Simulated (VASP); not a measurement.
# Sn2Bi2O (P-3m1) in VASP: single point with PBE

Aim: the single point of Sn2Bi2O with PBE.

All numbers are computed with VASP 6.6.1; they aren't measurements. Logs are shortened: lines on timing, memory, paths and dates and some standing lists are left out, and cuts for length are marked.

## (1) The cell of the first run

It takes space group P-3m1 (No. 164, trigonal). Conventional cell: a = 4.687 Å, b = 4.687 Å, c = 7.213 Å, α = 90.00°, β = 90.00°, γ = 120.00°. Within 3.8 Å of Sn (site symmetry 3m) lie 3 Sn at 2.81 Å and 2 Bi at 3.42 to 3.79 Å. Bi (site symmetry 3m) has 3 O at 2.71 Å and 3 Bi at 2.73 Å and 1 Sn at 3.42 Å within 3.6 Å. O (site symmetry -3m) has 6 Bi at 2.71 Å within 3.6 Å.

The cell was generated, and may not be a known phase.

## (2) Single point, PBE

Input file INCAR:

```
SYSTEM = Sn2Bi2O
PREC = Accurate ; ENCUT = 520
EDIFF = 1E-6 ; ISMEAR = 0
SIGMA = 0.1 ; LREAL = .FALSE.
LASPH = .TRUE. ; NELM = 80
ALGO = Normal ; ISIF = 2
LWAVE = .FALSE. ; LCHARG = .TRUE.
GGA = PE ; LELF = .TRUE.
LVHAR = .TRUE. ; NBANDS = 40
```

Input file KPOINTS:

```
Automatic mesh
0
G
  6 6 4
  0 0 0
```

Input file POSCAR:

```
Sn2Bi2O
1.0
    4.6867328100      0.0000000000      0.0000000000
   -2.3433664100      4.0588296800      0.0000000000
    0.0000000000      0.0000000000      7.2125585700
Sn Bi O
2 2 1
Direct
    0.3333333300      0.6666666700      0.9482749700
    0.6666666700      0.3333333300      0.0517250300
    0.3333333300      0.6666666700      0.4739228700
    0.6666666700      0.3333333300      0.5260771300
    0.0000000000      0.0000000000      0.5000000000
```

Potentials or basis: VASP PAW PBE potentials, release 64 (Sn_d, Bi_d, O).

Run with:

```console
cat potpaw_PBE.64/Sn_d/POTCAR potpaw_PBE.64/Bi_d/POTCAR potpaw_PBE.64/O/POTCAR > POTCAR
mpirun -np 1 vasp_std > vasp.out
```

OUTCAR:

```text
SYSTEM = Sn2Bi2O
   PREC = Accurate
   ENCUT = 520
   EDIFF = 1E-6
   ISMEAR = 0
   LREAL = .FALSE.
   LASPH = .TRUE.
   NELM = 80
   ISIF = 2
   GGA = PE

 ion  position               nearest neighbor table
   1  0.333  0.667  0.948-   2 2.81   2 2.81   2 2.81   3 3.42   3 3.79
   2  0.667  0.333  0.052-   1 2.81   1 2.81   1 2.81   4 3.42   4 3.79
   3  0.333  0.667  0.474-   5 2.71   5 2.71   5 2.71   4 2.73   4 2.73   4 2.73   1 3.42   1 3.79

   4  0.667  0.333  0.526-   5 2.71   5 2.71   5 2.71   3 2.73   3 2.73   3 2.73   2 3.42   2 3.79

   5  0.000  0.000  0.500-   3 2.71   4 2.71   4 2.71   3 2.71   4 2.71   3 2.71

  LATTYP: Found a hexagonal cell.
 ALAT       =     4.6867328100
 C/A-ratio  =     1.5389310341

  Lattice vectors:

 A1 = (   4.6867328100,   0.0000000000,   0.0000000000)
 A2 = (  -2.3433664100,   4.0588296800,   0.0000000000)
 A3 = (   0.0000000000,   0.0000000000,   7.2125585700)

Analysis of symmetry for initial positions (statically):
=====================================================================
 Subroutine PRICEL returns:
 Original cell was already a primitive cell.

 Routine SETGRP: Setting up the symmetry group for a
 hexagonal supercell.

 Subroutine GETGRP returns: Found 12 space group operations
 (whereof 12 operations were pure point group operations)
 out of a pool of 24 trial point group operations.

The static configuration has the point symmetry D_3d.

Analysis of symmetry for dynamics (positions and initial velocities):
=====================================================================
 Subroutine PRICEL returns:
 Original cell was already a primitive cell.

 Routine SETGRP: Setting up the symmetry group for a
 hexagonal supercell.

 Subroutine GETGRP returns: Found 12 space group operations
 (whereof 12 operations were pure point group operations)
 out of a pool of 24 trial point group operations.

The dynamic configuration has the point symmetry D_3d.

 Subroutine INISYM returns: Found 12 space group operations
 (whereof 12 operations are pure point group operations),
 and found     1 'primitive' translations

----------------------------------------------------------------------------------------

                                     Primitive cell

  volume of cell :     137.2020

  direct lattice vectors                    reciprocal lattice vectors
     4.686732810  0.000000000  0.000000000     0.213368255  0.123188219  0.000000000
    -2.343366410  4.058829680  0.000000000     0.000000000  0.246376438  0.000000000
     0.000000000  0.000000000  7.212558570     0.000000000  0.000000000  0.138647054

  length of vectors
     4.686732810  4.686732818  7.212558570     0.246376439  0.246376438  0.138647054

  position of ions in fractional coordinates (direct lattice)
     0.333333330  0.666666670  0.948274970
     0.666666670  0.333333330  0.051725030
     0.333333330  0.666666670  0.473922870
     0.666666670  0.333333330  0.526077130
     0.000000000  0.000000000  0.500000000

  ion indices of the primitive-cell ions
   primitive index   ion index
                 1           1
                 2           2
                 3           3
                 4           4
                 5           5

----------------------------------------------------------------------------------------

 KPOINTS: Automatic mesh

Automatic generation of k-mesh.
 Grid dimensions read from file:
 generate k-points for:    6    6    4

 Generating k-lattice:

  Cartesian coordinates                     Fractional coordinates (reciprocal lattice)
     0.035561376  0.020531370  0.000000000     0.166666667 -0.000000000  0.000000000
     0.000000000  0.041062740  0.000000000     0.000000000  0.166666667  0.000000000
     0.000000000  0.000000000  0.034661764     0.000000000  0.000000000  0.250000000

  Length of vectors
     0.041062740  0.041062740  0.034661764

  Shift w.r.t. Gamma in fractional coordinates (k-lattice)
     0.000000000  0.000000000  0.000000000

 Subroutine IBZKPT returns following result:
 ===========================================

 Found     24 irreducible k-points:

 Following reciprocal coordinates:
            Coordinates               Weight
  0.000000  0.000000  0.000000      1.000000
  0.166667  0.000000  0.000000      6.000000
  0.333333  0.000000  0.000000      6.000000
  0.500000  0.000000  0.000000      3.000000
  0.166667  0.166667  0.000000      6.000000
  0.333333  0.166667  0.000000     12.000000
[... 16 lines left out ...]
  0.333333  0.166667  0.500000     12.000000
  0.333333  0.333333  0.500000      2.000000
   k-points           NKPTS =     24   k-points in BZ     NKDIM =     24   number of bands    NBANDS=     40
   number of dos      NEDOS =    301   number of ions     NIONS =      5
   total plane-waves  NPLWV =  69984
   dimension x,y,z NGX =    36 NGY =   36 NGZ =   54
   dimension x,y,z NGXF=    72 NGYF=   72 NGZF=  108
   ions per type =               2   2   1
   NGX,Y,Z   is equivalent  to a cutoff of  12.77, 12.77, 12.45 a.u.
   NGXF,Y,Z  is equivalent  to a cutoff of  25.54, 25.54, 24.89 a.u.
 SYSTEM =  Sn2Bi2O
   PREC   = accura    normal or accurate (medium, high low for compatibility)
   ISTART =      0    job   : 0-new  1-cont  2-samecut
   ICHARG =      2    charge: 1-file 2-atom 10-const
   ISPIN  =      1    spin polarized calculation?
   LNONCOLLINEAR =      F non collinear calculations
   LSORBIT =      F    spin-orbit coupling
   LASPH  =      T    aspherical Exc in radial PAW
   ENCUT  =  520.0 eV  38.22 Ry    6.18 a.u.   8.71  8.71 13.41*2*pi/ulx,y,z
   NELM   =     80;   NELMIN=  2; NELMDL= -5     # of ELM steps
   EDIFF  = 0.1E-05   stopping-criterion for ELM
   LREAL  =      F    real-space projection
   EDIFFG = 0.1E-04   stopping-criterion for IOM
   NSW    =      0    number of steps for IOM
   IBRION =     -1    ionic relax: 0-MD 1-quasi-New 2-CG
   NFREE  =      0    steps in history (QN), initial steepest desc. (CG)
   ISIF   =      2    stress and relaxation
   ISYM   =      2    0-nonsym 1-usesym 2-fastsym
   POTIM  = 0.5000    time-step for ionic-motion
   TEBEG  =    0.0;   TEEND  =   0.0 temperature during run
   PSTRESS=    0.0 pullay stress
   NELECT =      64.0000    total number of electrons
   NUPDOWN=      -1.0000    fix difference up-down
   EMIN   =  10.00;   EMAX   =-10.00  energy-range for DOS
   EFERMI =   0.00;   METHOD = LEGACY
   ISMEAR =     0;   SIGMA  =   0.10  broadening in eV -4-tet -1-fermi 0-gaus
   EFERMI_NEDOS =   21; number of points for ismear=-14 and -15
   IALGO  =     38    algorithm
   IMIX   =      4    mixing-type and parameters
     AMIX     =   0.40;   BMIX     =  1.00
     AMIX_MAG =   1.60;   BMIX_MAG =  1.00
  volume/ion in A,a.u.               =      27.44       185.18
  Fermi-wavevector in a.u.,A,eV,Ry     =   1.269642  2.399276 21.932475  1.611991
  Thomas-Fermi vector in A             =   2.402672
   LORBIT       =      0    0 simple, 1 ext, 2 COOP (PROOUT), +10 PAW based schemes
   GGA     = PE    functional components
   LHFCALC =     F    Hartree Fock is set to
   AEXX    =    0.0000 exact exchange contribution
   IVDW    =     0    specifies the selected vdW correction
   LEPSILON=     F    determine dielectric tensor
   LRPA    =     F    only Hartree local field effects (RPA)
 non-spin polarized calculation
 Gauss-broadening in eV      SIGMA  =   0.10
  energy-cutoff  :      520.00
  volume of cell :      137.20
 maximum number of plane-waves:      3722
 NGX is ok and might be reduce to    36

 number of electron      64.0000005 magnetization

 Free energy of the ion-electron system (eV)
  ---------------------------------------------------
  ext. energy  EPLUGINS =         0.00000000
  ---------------------------------------------------
  free energy    TOTEN  =       -18.44758594 eV

  energy without entropy =      -18.43326230  energy(sigma->0) =      -18.44042412

 E-fermi :   6.2910     XC(G=0):  -9.6009

 val. band max:        6.2872741919   @ k =   0.3333   0.0000   0.2500
 cond. band min:       6.3404623208   @ k =   0.3333   0.0000   0.2500
 fundamental gap:      0.0531881289
 Fermi energy:         6.2909907759

 k-point     1 :       0.0000    0.0000    0.0000
  band No.  band energies     occupation
      1     -17.1138      2.00000
      2     -17.1138      2.00000
      3     -17.0814      2.00000
      4     -16.9735      2.00000
      5     -16.9735      2.00000
      6     -16.6402      2.00000
[... 32 lines left out ...]
     39      11.7059      0.00000
     40      11.7059      0.00000

 k-point     2 :       0.1667    0.0000    0.0000
  band No.  band energies     occupation
      1     -17.1748      2.00000
      2     -17.1672      2.00000
      3     -17.0880      2.00000
      4     -16.9532      2.00000
      5     -16.9348      2.00000
      6     -16.6822      2.00000
[... 32 lines left out ...]
     39      11.4470      0.00000
     40      11.4563      0.00000

 k-point     3 :       0.3333    0.0000    0.0000
  band No.  band energies     occupation
      1     -17.2557      2.00000
      2     -17.2499      2.00000
      3     -17.0947      2.00000
      4     -16.9491      2.00000
      5     -16.8689      2.00000
      6     -16.7453      2.00000
[... 32 lines left out ...]
     39      11.3826      0.00000
     40      11.7623      0.00000

 k-point     4 :       0.5000    0.0000    0.0000
  band No.  band energies     occupation
      1     -17.2875      2.00000
      2     -17.2858      2.00000
      3     -17.0964      2.00000
      4     -16.9526      2.00000
      5     -16.8095      2.00000
      6     -16.8019      2.00000
[... 32 lines left out ...]
     39      12.1651      0.00000
     40      12.2070      0.00000
[... 772 lines left out ...]
     39      11.4367      0.00000
     40      12.2444      0.00000

 k-point    23 :       0.3333    0.1667    0.5000
  band No.  band energies     occupation
      1     -17.3561      2.00000
      2     -17.1979      2.00000
      3     -17.1053      2.00000
      4     -16.9523      2.00000
      5     -16.8324      2.00000
      6     -16.7740      2.00000
[... 32 lines left out ...]
     39      11.3894      0.00000
     40      12.5380      0.00000

 k-point    24 :       0.3333    0.3333    0.5000
  band No.  band energies     occupation
      1     -17.4002      2.00000
      2     -17.1402      2.00000
      3     -17.1402      2.00000
      4     -16.9566      2.00000
      5     -16.8006      2.00000
      6     -16.8006      2.00000
[... 32 lines left out ...]
     39      10.6321      0.00000
     40      12.4055      0.00000

------------------------ aborting loop because EDIFF is reached ----------------------------------------

  FORCE on cell =-STRESS in cart. coord.  units (eV):
  Direction    XX          YY          ZZ          XY          YZ          ZX
  --------------------------------------------------------------------------------------
  -------------------------------------------------------------------------------------
  Total       12.2765004     12.2765004     -3.4278979     -0.0000000      0.0000000     -0.0000000
  in kB      143.3589426    143.3589430    -40.0293078     -0.0000002      0.0000000     -0.0000000
  external PRESSURE =      82.2295259 kB  Pullay stress =       0.0000000 kB

 VOLUME and BASIS-vectors are now :
 -----------------------------------------------------------------------------
  energy-cutoff  :      520.00
  volume of cell :      137.20
      direct lattice vectors                 reciprocal lattice vectors
     4.686732810  0.000000000  0.000000000     0.213368255  0.123188219  0.000000000
    -2.343366410  4.058829680  0.000000000     0.000000000  0.246376438  0.000000000
     0.000000000  0.000000000  7.212558570     0.000000000  0.000000000  0.138647054

 POSITION                                       TOTAL-FORCE (eV/Angst)
 -----------------------------------------------------------------------------------
     -0.00000      2.70589      6.83949         0.000000      0.000000     -0.814162
      2.34337      1.35294      0.37307        -0.000000      0.000000      0.814162
     -0.00000      2.70589      3.41820         0.000000     -0.000000     -0.890741
      2.34337      1.35294      3.79436        -0.000000      0.000000      0.890741
      0.00000      0.00000      3.60628         0.000000      0.000000     -0.000000
 -----------------------------------------------------------------------------------
    total drift:                                0.000000      0.000000     -0.000000

  FREE ENERGIE OF THE ION-ELECTRON SYSTEM (eV)
  ---------------------------------------------------
  free  energy   TOTEN  =       -18.4475859396 eV

  energy  without entropy=      -18.4332623014  energy(sigma->0) =      -18.44042412
```

Wall time 1.8 min (1 thread of Intel Xeon Platinum 8375C at 2.90GHz (Ice Lake), shared host); peak memory 0.32 GiB.

What came out:

* Free energy: -18.4476 eV
* Pressure: 8.2 GPa
* Largest force: 0.891 eV/Å
* Band gap on the k mesh: zero (bands 32 and 33 overlap by 1.04 eV)

Forces on the atoms (eV/Å):
```
Sn   0.000  0.000 -0.814
Sn   0.000  0.000  0.814
Bi   0.000  0.000 -0.891
Bi   0.000  0.000  0.891
O    0.000  0.000  0.000
```

Caveat: the stress differs along the axes, from -4 to 14 GPa; spin-orbit coupling is left out, which moves the levels of the heavy elements.

The gap in the log of VASP goes by the Fermi energy; the results here count the filled bands.